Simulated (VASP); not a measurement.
Here is a VASP 6.6.1 calculation.

Contents of INCAR:

```
SYSTEM = Th2Te3
  ALGO = Normal
  EDIFF = 1E-6
  ENCUT = 520
  GGA = PS
  ISIF = 2
  ISMEAR = 0
  LASPH = .True.
  LCHARG = .True.
  LELF = .True.
  LREAL = .False.
  LVHAR = .True.
  LWAVE = .False.
  NBANDS = 29
  NELM = 100
  PREC = Accurate
  SIGMA = 0.05
```

The input KPOINTS:

```
k-points
0
Gamma
  8 8 4
  0 0 0
```

Contents of POSCAR:

```
Th2Te3
1.0
    4.3852376619      0.0000000000      0.0000000000
   -2.1926188310      3.7977272169      0.0000000000
    0.0000000000      0.0000000000     10.5007975965
Th Te
2 3
Direct
    0.3333333333      0.6666666667      0.1763392474
    0.6666666667      0.3333333333      0.8236607526
    0.0000000000      0.0000000000      0.0000000000
    0.3333333333      0.6666666667      0.6527764847
    0.6666666667      0.3333333333      0.3472235153
```

Potentials or basis: VASP PAW PBE potentials, release 64 (Th, Te).

Command:

```sh
$ cat potpaw_PBE.64/Th/POTCAR potpaw_PBE.64/Te/POTCAR > POTCAR
$ mpirun -np 1 vasp_std > vasp.out
```

**Question.** Predict the pressure.

**Answer.** 0.2 GPa.

**Question.** Predict the largest force.

**Answer.** 0.035 eV/Å.

Forces on the atoms (eV/Å):
```
Th   0.000  0.000 -0.027
Th   0.000  0.000  0.027
Te   0.000  0.000  0.000
Te   0.000  0.000 -0.035
Te   0.000  0.000  0.035
```

Caveat: the PAW data sets were made with another functional, which shifts forces and pressure a little; this functional lacks dispersion, which binds layers or chains, so the pressure and a relaxed spacing across them are unreliable.

The PBEsol single point behind this (5 atoms in its input) needed 1.7 min of wall time on one MPI rank of Intel Xeon 6975P-C (Granite Rapids). The host was shared with other jobs.
